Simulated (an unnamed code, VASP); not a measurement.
# One calculation of Si5Cl, two programs

```xyz
6
Lattice="3.2178 0.0000 0.0000 0.0000 3.2178 0.0000 0.0000 0.0000 12.4004" Properties=species:S:1:pos:R:3 pbc="T T T"
Si    0.0000    0.0000   11.2022
Si    0.0000    0.0000    1.1982
Si    0.0000    0.0000    8.7866
Si    0.0000    0.0000    3.6138
Si    0.0000    0.0000    6.2002
Cl    1.6089    1.6089    6.2002
```

Alike in both runs: task relaxation of cell and atoms; functional PBE; k mesh 12 × 12 × 4; occupations gaussian, width 0.1 eV; no spin polarisation.

|  | VASP | unnamed code |
| --- | --- | --- |
| version | VASP 6.6.1 | unnamed code |
| potentials or method | VASP PAW PBE potentials, release 64 (Si, Cl) | scalar-relativistic, plane waves, PAW |
| plane-wave cutoff (eV) | 600 | 420 |
| valence electrons in the cell | 27 | 27 |

|  | VASP | unnamed code | unnamed code less VASP |
| --- | --- | --- | --- |
| gap on the k mesh at the Fermi level, each at its own relaxed structure (eV) | none | none | - |
| relaxed volume (Å³/atom) | 21.62 | 21.59 | -0.033 |
| relaxed length of the cell vector where the two differ most in proportion (Å) | 3.260 | 3.257 | -0.0029 |

A gap of «none» marks a metal or a gap that the smearing closes.

Run times:

- unnamed code: 82 s of wall time on 1 thread of an Arm Neoverse V1, started by `dft run input.yaml --threads 1 --pin off --max-ram 2048MiB --backend cpu --events-out ev --progress --plain --runs-dir out`.

Each run was timed once on a host shared with other jobs, which can slow it. The unnamed code's time covers its whole relaxation, of 6 steps. The unnamed code was a development build. These times show the scale of the cost.
